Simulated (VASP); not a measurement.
# InSbSeS2 (P3m1) in VASP: relaxation of cell and atoms with PBE

Aim: the relaxation of cell and atoms of InSbSeS2 with PBE.

Program: VASP 6.6.1. These are calculated values, not measurements. Logs are shortened: lines on timing, memory, paths and dates and some standing lists are left out, and cuts for length are marked.

## 1. The cell of the first run

Symmetry: P3m1, No. 156, trigonal system. Conventional cell: a = 3.872 Å, b = 3.872 Å, c = 10.188 Å, α = 90.00°, β = 90.00°, γ = 120.00°. In (site symmetry 3m) has 6 S at 2.56 to 2.82 Å within 3.4 Å. Sb (site symmetry 3m) has 3 Se at 2.80 Å and 3 S at 2.99 Å within 3.7 Å. Se (site symmetry 3m) has 3 Sb at 2.80 Å and 1 S at 3.67 Å within 3.7 Å. S (site symmetry 3m) has 3 In at 2.56 Å within 3.4 Å. Within 3.9 Å of S (site symmetry 3m) lie 3 In at 2.82 Å and 3 Sb at 2.99 Å and 1 Se at 3.67 Å and 9 S at 3.72 to 3.87 Å.

## 2. Relaxation of cell and atoms, PBE

INCAR

```
PREC     = Accurate       # precision mode
ENCUT    = 500            # plane-wave cutoff, eV
EDIFF    = 1E-7           # SCF threshold, eV
ISMEAR   = 0              # smearing method
SIGMA    = 0.01           # smearing width, eV
LREAL    = False          # projectors in reciprocal space
LASPH    = True           # aspherical terms in the spheres
NELM     = 120            # most SCF steps
ALGO     = Normal         # electronic algorithm
ISIF     = 3              # what is computed and relaxed
LWAVE    = False          # write WAVECAR
LCHARG   = False          # write CHGCAR
GGA      = PE             # functional
IBRION   = 2              # ionic algorithm
NSW      = 80             # ionic steps
EDIFFG   = -0.001         # ionic threshold
GGA_COMPAT= False        
NELMIN   = 4
```

KPOINTS

```
Automatic mesh
0
Gamma
  12 12 4
```

POSCAR

```
InSbSeS2
1.0
    3.8720907285      0.0000000000      0.0000000000
   -1.9360453642      3.3533289366      0.0000000000
    0.0000000000      0.0000000000     10.1883017750
In Sb Se S
1 1 1 2
Direct
    0.3333333333      0.6666666667      0.9881224252
    0.6666666667      0.3333333333      0.6234372962
    0.0000000000      0.0000000000      0.4586353716
    0.6666666667      0.3333333333      0.1108106621
    0.0000000000      0.0000000000      0.8189942549
```

Potentials or basis: VASP PAW PBE potentials, release 64 (In_d, Sb, Se, S).

Run with:

```
> cat potpaw_PBE.64/In_d/POTCAR potpaw_PBE.64/Sb/POTCAR potpaw_PBE.64/Se/POTCAR potpaw_PBE.64/S/POTCAR > POTCAR
> mpirun -np 1 vasp_std > vasp.out
```

OUTCAR:

```text
PREC = Accurate
   ENCUT = 500
   EDIFF = 1E-7
   ISMEAR = 0
   LREAL = False
   LASPH = True
   NELM = 120
   ISIF = 3
   GGA = PE
   IBRION = 2
   NSW = 80
   EDIFFG = -0.001
   NELMIN = 4

 ion  position               nearest neighbor table
   1  0.333  0.667  0.988-   4 2.56   4 2.56   4 2.56   5 2.82   5 2.82   5 2.82
   2  0.667  0.333  0.623-   3 2.80   3 2.80   3 2.80   5 2.99   5 2.99   5 2.99
   3  0.000  0.000  0.459-   2 2.80   2 2.80   2 2.80
   4  0.667  0.333  0.111-   1 2.56   1 2.56   1 2.56
   5  0.000  0.000  0.819-   1 2.82   1 2.82   1 2.82   2 2.99   2 2.99   2 2.99

  LATTYP: Found a hexagonal cell.
 ALAT       =     3.8720907285
 C/A-ratio  =     2.6312146304

  Lattice vectors:

 A1 = (   3.8720907285,   0.0000000000,   0.0000000000)
 A2 = (  -1.9360453642,   3.3533289366,   0.0000000000)
 A3 = (   0.0000000000,   0.0000000000,  10.1883017750)

Analysis of symmetry for initial positions (statically):
=====================================================================
 Subroutine PRICEL returns:
 Original cell was already a primitive cell.

 Routine SETGRP: Setting up the symmetry group for a
 hexagonal supercell.

 Subroutine GETGRP returns: Found  6 space group operations
 (whereof  6 operations were pure point group operations)
 out of a pool of 24 trial point group operations.

The static configuration has the point symmetry C_3v.

Analysis of symmetry for dynamics (positions and initial velocities):
=====================================================================
 Subroutine PRICEL returns:
 Original cell was already a primitive cell.

 Routine SETGRP: Setting up the symmetry group for a
 hexagonal supercell.

 Subroutine GETGRP returns: Found  6 space group operations
 (whereof  6 operations were pure point group operations)
 out of a pool of 24 trial point group operations.

The dynamic configuration has the point symmetry C_3v.

 Subroutine INISYM returns: Found  6 space group operations
 (whereof  6 operations are pure point group operations),
 and found     1 'primitive' translations

----------------------------------------------------------------------------------------

                                     Primitive cell

  volume of cell :     132.2889
[... 108 lines left out ...]
   EMIN   =  10.00;   EMAX   =-10.00  energy-range for DOS
   EFERMI =   0.00;   METHOD = LEGACY
   ISMEAR =     0;   SIGMA  =   0.01  broadening in eV -4-tet -1-fermi 0-gaus
   EFERMI_NEDOS =   21; number of points for ismear=-14 and -15
   IALGO  =     38    algorithm
   IMIX   =      4    mixing-type and parameters
     AMIX     =   0.40;   BMIX     =  1.00
     AMIX_MAG =   1.60;   BMIX_MAG =  1.00
  volume/ion in A,a.u.               =      26.46       178.55
  Fermi-wavevector in a.u.,A,eV,Ry     =   1.060884  2.004780 15.313011  1.125475
  Thomas-Fermi vector in A             =   2.196281
   LORBIT       =      0    0 simple, 1 ext, 2 COOP (PROOUT), +10 PAW based schemes
   GGA     = PE    functional components
   LHFCALC =     F    Hartree Fock is set to
   AEXX    =    0.0000 exact exchange contribution
   IVDW    =     0    specifies the selected vdW correction
   LEPSILON=     F    determine dielectric tensor
   LRPA    =     F    only Hartree local field effects (RPA)
 conjugate gradient relaxation of ions
 non-spin polarized calculation
 Gauss-broadening in eV      SIGMA  =   0.01
  energy-cutoff  :      500.00
  volume of cell :      132.29
 maximum number of plane-waves:      3378
   NGX = 15   NGY = 15   NGZ = 37

--------------------------------------- Ionic step        1  -------------------------------------------

 number of electron      35.9999997 magnetization

 Free energy of the ion-electron system (eV)
  ---------------------------------------------------
  ext. energy  EPLUGINS =         0.00000000
  ---------------------------------------------------
  free energy    TOTEN  =       -20.05744776 eV

  energy without entropy =      -20.05744776  energy(sigma->0) =      -20.05744776

------------------------ aborting loop because EDIFF is reached ----------------------------------------

  FORCE on cell =-STRESS in cart. coord.  units (eV):
  Direction    XX          YY          ZZ          XY          YZ          ZX
  --------------------------------------------------------------------------------------
  -------------------------------------------------------------------------------------
  Total       -0.0510541     -0.0510541     -0.0434826     -0.0000000     -0.0000000     -0.0000000
  in kB       -0.6183260     -0.6183260     -0.5266268     -0.0000000     -0.0000000     -0.0000000
  external PRESSURE =      -0.5877596 kB  Pullay stress =       0.0000000 kB
[... 98 lines left out ...]
  FREE ENERGIE OF THE ION-ELECTRON SYSTEM (eV)
  ---------------------------------------------------
  free  energy   TOTEN  =       -20.0575788159 eV

  energy  without entropy=      -20.0575788159  energy(sigma->0) =      -20.05757882

[... ionic steps 4 to 11 ...]

--------------------------------------- Ionic step       12  -------------------------------------------

 number of electron      35.9999997 magnetization

------------------------ aborting loop because EDIFF is reached ----------------------------------------
[... 73 lines left out ...]
--------------------------------------- Ionic step       14  -------------------------------------------

 number of electron      35.9999997 magnetization

 Free energy of the ion-electron system (eV)
  ---------------------------------------------------
  ext. energy  EPLUGINS =         0.00000000
  ---------------------------------------------------
  free energy    TOTEN  =       -20.05760566 eV

  energy without entropy =      -20.05760566  energy(sigma->0) =      -20.05760566

 E-fermi :   4.2556     XC(G=0):  -9.0800

 val. band max:        4.1943025465   @ k =   0.0833   0.0833   0.5000
 cond. band min:       4.6143768640   @ k =   0.3333   0.3333   0.5000
 fundamental gap:      0.4200743175
 Fermi energy:         4.2555562356

 k-point     1 :       0.0000    0.0000    0.0000
  band No.  band energies     occupation
      1      -9.7570      2.00000
      2      -9.7570      2.00000
      3      -9.7551      2.00000
      4      -9.7491      2.00000
      5      -9.6349      2.00000
      6      -9.6349      2.00000
[... 589 lines left out ...]
     21       6.7938      0.00000
     22       7.3871      0.00000

 [... further k-points ...]
[... 5 lines left out ...]
  --------------------------------------------------------------------------------------
  -------------------------------------------------------------------------------------
  Total       -0.0037935     -0.0037935     -0.0048174     -0.0000000     -0.0000000     -0.0000000
  in kB       -0.0460085     -0.0460085     -0.0584269     -0.0000000     -0.0000000     -0.0000000
  external PRESSURE =      -0.0501480 kB  Pullay stress =       0.0000000 kB
[... 20 lines left out ...]
  FREE ENERGIE OF THE ION-ELECTRON SYSTEM (eV)
  ---------------------------------------------------
  free  energy   TOTEN  =       -20.0576056610 eV

  energy  without entropy=      -20.0576056610  energy(sigma->0) =      -20.05760566

 reached required accuracy - stopping structural energy minimisation
```

CONTCAR:

```text
InSbSeS2
   1.00000000000000
     3.8705881750861901   -0.0000000000000224    0.0000000000000000
    -1.9352940874931339    3.3520276871731554   -0.0000000000000000
    -0.0000000000000000   -0.0000000000000000   10.1818998833397654
  In              Sb              Se              S
     1     1     1     2
Direct
     0.3333333332999970    0.6666666667000030    0.9882704982721499
     0.6666666667000030    0.3333333332999970    0.6237154559728996
     1.0000000000000000    0.0000000000000000    0.4585035475983695
     0.6666666667000030    0.3333333332999970    0.1108351093764350
     0.0000000000000000    0.0000000000000000    0.8186753987801468

  0.00000000E+00  0.00000000E+00  0.00000000E+00
  0.00000000E+00  0.00000000E+00  0.00000000E+00
  0.00000000E+00  0.00000000E+00  0.00000000E+00
  0.00000000E+00  0.00000000E+00  0.00000000E+00
  0.00000000E+00  0.00000000E+00  0.00000000E+00
```

Run time: 30 min. Hardware: 1 thread of Intel Xeon 8259CL, shared host; peak memory 0.42 GiB.

Results:

- Free energy: -20.0576 eV
- Relaxed volume: 26.42 Å³/atom
- Relaxed cell: a = 3.871 Å, b = 3.871 Å, c = 10.182 Å, α = 90.00°, β = 90.00°, γ = 120.00°
- Space group after relaxing (to 0.1 Å): P3m1 (No. 156)
- Energy gained by relaxing: 0.0 meV/atom
- Ionic steps: 14
- Pressure after relaxing: 0.0 GPa
- Band gap on the k mesh: 0.42 eV (least direct gap 0.70 eV)

The path:
| step | energy change (eV) | largest force (eV/Å) | pressure (GPa) | volume (Å³) |
| --- | --- | --- | --- | --- |
| 1 | 0.0000 | 0.0380 | -0.06 | 132.29 |
| 2 | -0.0001 | 0.0169 | 0.01 | 132.10 |
| 3 | -0.0001 | 0.0131 | 0.03 | 132.06 |
| 4 | -0.0001 | 0.0079 | -0.01 | 132.13 |
| 5 | -0.0002 | 0.0065 | -0.01 | 132.12 |
| 6 | -0.0002 | 0.0070 | -0.01 | 132.11 |
| 7 | -0.0002 | 0.0034 | 0.00 | 132.11 |
| 8 | -0.0002 | 0.0022 | 0.00 | 132.09 |
| 9 | -0.0002 | 0.0019 | 0.00 | 132.10 |
| 10 | -0.0002 | 0.0021 | 0.00 | 132.10 |
| 11 | -0.0002 | 0.0023 | 0.00 | 132.10 |
| 12 | -0.0002 | 0.0011 | 0.00 | 132.10 |
| 13 | -0.0002 | 0.0011 | -0.01 | 132.11 |
| 14 | -0.0002 | 0.0010 | -0.01 | 132.10 |

Final structure:
```
In Sb Se S
1.0
     3.87059    0.00000    0.00000
    -1.93529    3.35203    0.00000
     0.00000    0.00000   10.18190
In Sb Se S
1 1 1 2
Cartesian
  0.0000 2.2347 10.0625
  1.9353 1.1173 6.3506
  3.8706 0.0000 4.6684
  1.9353 1.1173 1.1285
  0.0000 0.0000 8.3357
```

Caveat: spin-orbit coupling is left out, which moves the levels of the heavy elements; this functional lacks dispersion, which binds the layers, so the pressure and a relaxed spacing across them are unreliable.
